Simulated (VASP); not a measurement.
## TaBiO: single point with PBE

The system is TaBiO.

```
Ta Bi O
1.0
     2.84728   -2.84906    0.00000
     2.84728    2.84906    0.00000
     0.00000    0.00000    4.39240
Ta Bi O
1 1 1
Direct
  0.00000 0.00000 0.50000
  0.50000 0.50000 0.50000
  0.50000 0.50000 0.00000
```

The cell was generated, and may not be a known phase.

| Quantity | Value |
| --- | --- |
| Program | VASP 6.6.1 |
| Task | single point |
| Functional | PBE |
| Potentials or basis | VASP PAW PBE potentials, release 64 (Ta_pv, Bi_d, O) |
| Cutoff | 600 eV |
| k mesh | 4 × 4 × 3 |
| Occupations | gaussian, width 0.15 eV |
| Spin | no spin polarisation |
| Dipole correction | no |
| Further INCAR settings | ALGO = Normal; EDIFF = 1e-06; NBANDS = 23 |

- Pressure: 0.5 GPa
- Band gap on the k mesh: zero (bands 16 and 17 overlap by 0.36 eV)

Stress tensor (GPa, compression positive):
```
0.52 0.00 0.00
0.00 0.40 0.00
0.00 0.00 0.64
```

Levels at points of the mesh, in eV from the Fermi level:
| k point | band 14 | band 15 | band 16 | band 17 | band 18 | band 19 |
| --- | --- | --- | --- | --- | --- | --- |
| (0.00, 0.00, 0.00) | -1.59 | -1.14 | 0.19 | 0.56 | 0.57 | 1.50 |
| (0.50, 0.00, 0.00) | -1.87 | -0.95 | 0.04 | 0.06 | 0.57 | 0.57 |
| (0.50, 0.50, 0.00) | -0.93 | -0.38 | -0.38 | -0.12 | -0.12 | 0.68 |

It took 16 s on 1 thread of Intel(R) Xeon(R) 6975P-C (Granite Rapids), on a shared host, peak memory 0.2 GiB.

Caveat: the k points lie up to 0.48 Å⁻¹ apart; spin-orbit coupling is left out, which moves the levels of the heavy elements.
